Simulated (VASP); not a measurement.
# Si8O15 (a cell with a defect) in VASP: electric field gradients with PBE+D3(BJ)

Aim: the electric field gradients of Si8O15 (a cell with a defect) with PBE+D3(BJ).

Everything below comes from runs of VASP 6.6.1. Logs are shortened: lines on timing, memory, paths and dates and some standing lists are left out, and cuts for length are marked.

## 1. The cell of the first run

The cell holds a defect, 23 atoms: a = 8.132 Å, b = 8.132 Å, c = 6.976 Å, α = 64.60°, β = 64.60°, γ = 50.80°.

## 2. Electric field gradients, PBE+D3(BJ), collinear spin

File INCAR:

```
SYSTEM = Si8O15
PREC = Accurate
ENCUT = 520
EDIFF = 1E-8
ISMEAR = -5
SIGMA = 0.1
LREAL = Auto
LASPH = .True.
NELM = 150
ALGO = Normal
ISIF = 2
LWAVE = .False.
LCHARG = .False.
ISPIN = 2
MAGMOM = 0 0 0 0 0 0.5 0.5 0 0 0 0 0 0 0 0 0 0 0 0 0 0 0 0
LORBIT = 11
GGA = PE
IVDW = 12
LEFG = .True.
NELECT = 121.0
NBANDS = 82
KPAR = 4
```

File KPOINTS:

```
Automatic mesh
0
Gamma
  3 3 3
  0 0 0
```

File POSCAR:

```
Si8O15
1.0
    0.0000000000      4.9329000000      6.4645000000
    4.9329000000      0.0000000000      6.4645000000
    4.9329000000      4.9329000000      0.0000000000
Si O
8 15
Direct
    0.2500000000      0.2500000000      0.5677050000
    0.7500000000      0.7500000000      0.0677050000
    0.9427050000      0.3072950000      0.3750000000
    0.4427050000      0.8072950000      0.8750000000
    0.0000000000      0.0000000000      0.1822950000
    0.5000000000      0.5000000000      0.6822950000
    0.5572950000      0.1927050000      0.1250000000
    0.0572950000      0.6927050000      0.6250000000
    0.9490800000      0.8528500000      0.4154900000
    0.5924200000      0.9595100000      0.1759200000
    0.0924200000      0.4595100000      0.6759200000
    0.1028500000      0.1990800000      0.5325800000
    0.6028500000      0.6990800000      0.0325800000
    0.7095100000      0.3424200000      0.5221500000
    0.2095100000      0.8424200000      0.0221500000
    0.9075800000      0.5404900000      0.2278500000
    0.4075800000      0.0404900000      0.7278500000
    0.3971500000      0.3009200000      0.3345100000
    0.8971500000      0.8009200000      0.8345100000
    0.7904900000      0.1575800000      0.0740800000
    0.2904900000      0.6575800000      0.5740800000
    0.0509200000      0.1471500000      0.2174200000
    0.5509200000      0.6471500000      0.7174200000
```

Potentials or basis: VASP PAW PBE potentials, release 64 (Si, O).

Started as:

```console
$ cat potpaw_PBE.64/Si/POTCAR potpaw_PBE.64/O/POTCAR > POTCAR
$ mpirun -np 4 vasp_std > vasp.out
```

OUTCAR:

```text
SYSTEM = Si8O15
   PREC = Accurate
   ENCUT = 520
   EDIFF = 1E-8
   ISMEAR = -5
   LREAL = Auto
   LASPH = .True.
   NELM = 150
   ISIF = 2
   ISPIN = 2
   LORBIT = 11
   GGA = PE
   IVDW = 12
   NELECT = 121.0
 IVDW          = 12

 ion  position               nearest neighbor table
   1  0.250  0.250  0.568-  12 1.62  18 1.62  17 1.62  11 1.62   3 3.02   4 3.02   7 3.02   8 3.02

   2  0.750  0.750  0.068-  13 1.62  19 1.62  16 1.62  10 1.62   3 3.02   4 3.02   7 3.02   8 3.02

   3  0.943  0.307  0.375-  14 1.62  16 1.62  12 1.62  22 1.62   1 3.02   2 3.02   5 3.02   6 3.02

   4  0.443  0.807  0.875-  15 1.62  17 1.62  13 1.62  23 1.62   1 3.02   2 3.02   5 3.02   6 3.02

   5  0.000  0.000  0.182-   9 1.62  22 1.62  20 1.62  15 1.62   3 3.02   4 3.02   7 3.02   8 3.02

   6  0.500  0.500  0.682-  23 1.62  21 1.62  14 1.62   8 3.02   3 3.02   4 3.02   7 3.02
   7  0.557  0.193  0.125-  10 1.62  20 1.62  18 1.62   6 3.02   1 3.02   2 3.02   5 3.02
   8  0.057  0.693  0.625-  11 1.62  21 1.62  19 1.62   9 1.62   1 3.02   2 3.02   5 3.02   6 3.02

   9  0.949  0.853  0.415-   5 1.62   8 1.62
  10  0.592  0.960  0.176-   7 1.62   2 1.62
  11  0.092  0.460  0.676-   8 1.62   1 1.62
  12  0.103  0.199  0.533-   1 1.62   3 1.62
  13  0.603  0.699  0.033-   2 1.62   4 1.62
  14  0.710  0.342  0.522-   3 1.62   6 1.62
  15  0.210  0.842  0.022-   4 1.62   5 1.62
  16  0.908  0.540  0.228-   3 1.62   2 1.62
  17  0.408  0.040  0.728-   4 1.62   1 1.62
  18  0.397  0.301  0.335-   1 1.62   7 1.62
  19  0.897  0.801  0.835-   2 1.62   8 1.62
  20  0.790  0.158  0.074-   7 1.62   5 1.62
  21  0.290  0.658  0.574-   8 1.62   6 1.62
  22  0.051  0.147  0.217-   5 1.62   3 1.62
  23  0.551  0.647  0.717-   6 1.62   4 1.62

  LATTYP: Found a body centered tetragonal cell.
 ALAT       =     6.9761740818
 C/A-ratio  =     1.8533081096

  Lattice vectors:

 A1 = (  -4.9329000000,   0.0000000000,   6.4645000000)
 A2 = (   4.9329000000,   0.0000000000,   6.4645000000)
 A3 = (   0.0000000000,   4.9329000000,  -6.4645000000)

Analysis of symmetry for initial positions (statically):
=====================================================================
 Subroutine PRICEL returns:
 Original cell was already a primitive cell.

 Routine SETGRP: Setting up the symmetry group for a
 body centered tetragonal supercell.

 Subroutine GETGRP returns: Found  1 space group operations
 (whereof  1 operations were pure point group operations)
 out of a pool of 16 trial point group operations.

The static configuration has the point symmetry C_1 .

Analysis of symmetry for dynamics (positions and initial velocities):
=====================================================================
 Subroutine PRICEL returns:
 Original cell was already a primitive cell.

 Routine SETGRP: Setting up the symmetry group for a
 body centered tetragonal supercell.

 Subroutine GETGRP returns: Found  1 space group operations
 (whereof  1 operations were pure point group operations)
 out of a pool of 16 trial point group operations.

The dynamic configuration has the point symmetry C_1 .

Analysis of structural, dynamic, and magnetic symmetry:
=====================================================================
 Subroutine PRICEL returns:
 Original cell was already a primitive cell.

 Routine SETGRP: Setting up the symmetry group for a
 body centered tetragonal supercell.

 Subroutine GETGRP returns: Found  1 space group operations
 (whereof  1 operations were pure point group operations)
 out of a pool of 16 trial point group operations.

The overall configuration has the point symmetry C_1 .

 Subroutine INISYM returns: Found  1 space group operations
 (whereof  1 operations are pure point group operations),
 and found     1 'primitive' translations

----------------------------------------------------------------------------------------

                                     Primitive cell

  volume of cell :     314.6079

[... 164 lines left out ...]
  ---------------------------------------------------
  free energy    TOTEN  =      -180.23249718 eV

  energy without entropy =     -180.23249718  energy(sigma->0) =     -180.23249718

 E-fermi :   0.8032     XC(G=0):  -8.7794

 val. band max:        0.7927918509   @ k =   0.3333  -0.0000   0.0000
 cond. band min:       1.6982760113   @ k =   0.0000   0.0000   0.0000
 fundamental gap:      0.9054841604
 Fermi energy:         0.8031672388

 spin component 1

 k-point     1 :       0.0000    0.0000    0.0000
  band No.  band energies     occupation
      1     -18.8105      1.00000
      2     -18.2805      1.00000
      3     -17.9341      1.00000
      4     -17.8854      1.00000
      5     -17.8473      1.00000
      6     -17.7654      1.00000
[... 1039 lines left out ...]
     71      10.1503      0.00000
     72      10.4324      0.00000
 Fermi energy:         0.8031672388

 spin component 2

 k-point     1 :       0.0000    0.0000    0.0000
  band No.  band energies     occupation
      1     -18.7637      1.00000
      2     -18.2042      1.00000
      3     -17.8807      1.00000
      4     -17.8404      1.00000
      5     -17.8026      1.00000
      6     -17.7321      1.00000
[... 1039 lines left out ...]
     71      10.2056      0.00000
     72      10.5250      0.00000
 [bands above 72 left out]

------------------------ aborting loop because EDIFF is reached ----------------------------------------

 Edisp (eV)   -3.08706

 E8    (eV) :    -1.0463

  FORCE on cell =-STRESS in cart. coord.  units (eV):
  Direction    XX          YY          ZZ          XY          YZ          ZX
  --------------------------------------------------------------------------------------
  -------------------------------------------------------------------------------------
  Total      -5.26286    -9.51903    -1.15724    -0.92103     2.89151     0.22533
  in kB     -26.80175   -48.47680    -5.89340    -4.69045    14.72538     1.14751
  external pressure =      -27.06 kB  Pullay stress =        0.00 kB

 VOLUME and BASIS-vectors are now :
 -----------------------------------------------------------------------------
  energy-cutoff  :      520.00
  volume of cell :      314.61
      direct lattice vectors                 reciprocal lattice vectors
     0.000000000  4.932900000  6.464500000    -0.101360255  0.101360255  0.077345502
     4.932900000  0.000000000  6.464500000     0.101360255 -0.101360255  0.077345502
     4.932900000  4.932900000  0.000000000     0.101360255  0.101360255 -0.077345502

 POSITION                                       TOTAL-FORCE (eV/Angst)
 -----------------------------------------------------------------------------------
      4.03366      4.03366      3.23225         0.520637     -0.060933     -0.943222
      4.03366      4.03366      9.69675        -1.118225     -0.028961     -0.278258
      3.36569      6.50011      8.08063        -0.548742      0.488130      0.539238
      8.29859      6.50011      8.08063         1.117296      0.285591      0.220609
      0.89924      0.89924      0.00000        -0.189019      0.617717      0.232233
      5.83214      5.83214      6.46450        -0.618243     -0.491805      1.402119
[... 15 lines left out ...]
      1.79839      1.32369      1.28042         0.107159     -0.035286      0.161245
      6.73129      6.25659      7.74492        -0.610440      0.219224     -0.816626
 -----------------------------------------------------------------------------------
    total drift:                               -0.006894     -0.011002     -0.003043

  FREE ENERGIE OF THE ION-ELECTRON SYSTEM (eV)
  ---------------------------------------------------
  free  energy   TOTEN  =      -183.3195566795 eV

  energy  without entropy=     -183.3195566795  energy(sigma->0) =     -183.31955668

 Electric field gradients (V/A^2)
---------------------------------------------------------------------
 ion       V_xx      V_yy      V_zz      V_xy      V_xz      V_yz
---------------------------------------------------------------------
   1      -2.909    -4.878     7.786     0.994    -5.821     0.970
   2       0.427    -4.567     4.140    -0.152    -0.552     1.383
   3      -3.338    -4.832     8.170    -2.210    -5.850    -0.730
   4       0.403    -5.120     4.717     0.296     0.012    -2.560
   5      -5.282     1.477     3.804    -1.000     1.301     0.723
   6     -23.704    -3.516    27.219     9.713    -9.617   -36.902
[... 15 lines left out ...]
  22      50.539   -48.559    -1.979    23.877    46.726    23.201
  23      26.796   -62.779    35.984    25.825    48.772    -1.685
---------------------------------------------------------------------

 Electric field gradients after diagonalization (V/A^2)
 (convention: |V_zz| > |V_xx| > |V_yy|)
----------------------------------------------------------------------
 ion       V_xx      V_yy      V_zz     asymmetry (V_yy - V_xx)/ V_zz
----------------------------------------------------------------------
   1      -6.510    -3.849    10.359       0.257
   2       4.435     0.348    -4.783       0.855
   3      -7.681    -2.943    10.624       0.446
   4       5.344     0.416    -5.760       0.856
   5       4.119     1.513    -5.632       0.463
   6     -29.972   -24.160    54.132       0.107
[... 15 lines left out ...]
  22     -58.409   -27.286    85.695       0.363
  23     -72.011   -10.214    82.225       0.752
----------------------------------------------------------------------

           NMR quadrupolar parameters

 Cq : quadrupolar parameter    Cq=e*Q*V_zz/h
 eta: asymmetry parameters     (V_yy - V_xx)/ V_zz
 Q  : nuclear electric quadrupole moment in mb (millibarn)
----------------------------------------------------------------------
 ion       Cq(MHz)       eta       Q (mb)
----------------------------------------------------------------------
   1       0.025       0.257       1.000
   2      -0.012       0.855       1.000
   3       0.026       0.446       1.000
   4      -0.014       0.856       1.000
   5      -0.014       0.463       1.000
   6       0.131       0.107       1.000
[... 15 lines left out ...]
  22       0.207       0.363       1.000
  23       0.199       0.752       1.000
----------------------------------------------------------------------

 total charge

# of ion       s       p       d       tot
------------------------------------------
    1        0.645   0.991   0.000   1.636
    2        0.645   0.992   0.000   1.637
    3        0.645   0.990   0.000   1.635
    4        0.645   0.992   0.000   1.637
    5        0.644   0.988   0.000   1.632
    6        0.665   0.902   0.000   1.567
[... 15 lines left out ...]
   22        1.551   3.678   0.000   5.230
   23        1.560   3.646   0.000   5.205
--------------------------------------------------
tot         28.493  62.790   0.000  91.283

 magnetization (x)

# of ion       s       p       d       tot
------------------------------------------
    1        0.001   0.001   0.000   0.002
    2       -0.000  -0.000   0.000  -0.000
    3        0.000   0.001   0.000   0.002
    4       -0.000  -0.000   0.000  -0.001
    5        0.002   0.004   0.000   0.006
    6        0.023   0.052   0.000   0.076
[... 15 lines left out ...]
   22        0.000   0.006   0.000   0.006
   23        0.002   0.067   0.000   0.068
--------------------------------------------------
tot          0.078   0.422   0.000   0.500
```

It took 16 min on 4 MPI ranks of AMD EPYC 7R13 (Zen 3), shared host; peak memory 0.85 GiB.

Results:

```
Free energy                                           : -183.3196 eV
Largest force                                         : 1.695 eV/Å
Net moment                                            : 1.00 μB per cell
Site moments                                          : Si +0.00, -0.00, +0.01, +0.08, +0.10 (each value once); O +0.01, +0.05, +0.00, +0.04, +0.07 (each value once) μB
Largest electric field gradient by atom               : Si +10.4, -4.8, +10.6, -5.8, -5.6, +54.1, +45.4, +9.4; O +87.2, +87.8, +84.7, +87.1, +87.6, +96.7, +88.1, +85.1, +86.3, +97.5, +88.0, +101.9, +86.4, +85.7, +82.2 V/Å²
Valence electrons inside the program's atomic spheres : Si 1.64, 1.63, 1.57, 1.56 (each value once); O 5.23, 5.21, 5.22, 5.20 (each value once)
Dispersion energy per atom                            : -0.134 eV
```

Forces in eV/Å, atoms in the order of the input:
```
Si   0.521 -0.061 -0.943
Si  -1.118 -0.029 -0.278
Si  -0.549  0.488  0.539
Si   1.117  0.286  0.221
Si  -0.189  0.618  0.232
Si  -0.618 -0.492  1.402
Si   0.214  1.672  0.176
Si   0.353 -0.874 -0.879
O    0.037  0.025 -0.114
O    0.757 -0.851  0.364
O   -0.051  0.236  0.022
O   -0.078 -0.054 -0.156
O   -0.032 -0.037 -0.198
O    0.983 -0.065 -1.343
O   -0.213 -0.093 -0.256
O    0.234 -0.045  0.199
O   -0.095 -0.040  0.392
O   -0.878 -0.876  1.007
O    0.080  0.041  0.309
O    0.117 -1.272 -0.170
O   -0.088  1.238  0.130
O    0.107 -0.035  0.161
O   -0.610  0.219 -0.817
```

Electric field gradients, principal values (V/Å²):
```tsv
atom	least	middle	greatest (by size)
1 Si	-3.849	-6.510	10.359
2 Si	0.348	4.435	-4.783
3 Si	-2.943	-7.681	10.624
4 Si	0.416	5.344	-5.760
5 Si	1.513	4.119	-5.632
6 Si	-24.160	-29.972	54.132
7 Si	-17.983	-27.375	45.358
8 Si	-3.275	-6.164	9.439
9 O	-27.496	-59.668	87.164
10 O	-22.030	-65.733	87.763
11 O	-29.618	-55.092	84.710
12 O	-30.544	-56.536	87.080
13 O	-30.096	-57.514	87.609
14 O	-43.818	-52.848	96.666
15 O	-30.128	-57.984	88.111
16 O	-29.856	-55.235	85.091
17 O	-31.236	-55.061	86.296
18 O	-45.558	-51.947	97.505
19 O	-32.409	-55.560	87.969
20 O	-37.385	-64.502	101.887
21 O	-6.922	-79.516	86.439
22 O	-27.286	-58.409	85.695
23 O	-10.214	-72.011	82.225
```

Caveat: the cell carries a net charge on a neutralising background, which shifts energy and pressure; the cell is charged against a uniform background, so pressure and absolute levels hang on convention; without QUAD_EFG the Cq values of the log hold for a quadrupole moment of 1 mb, not for the nuclei.
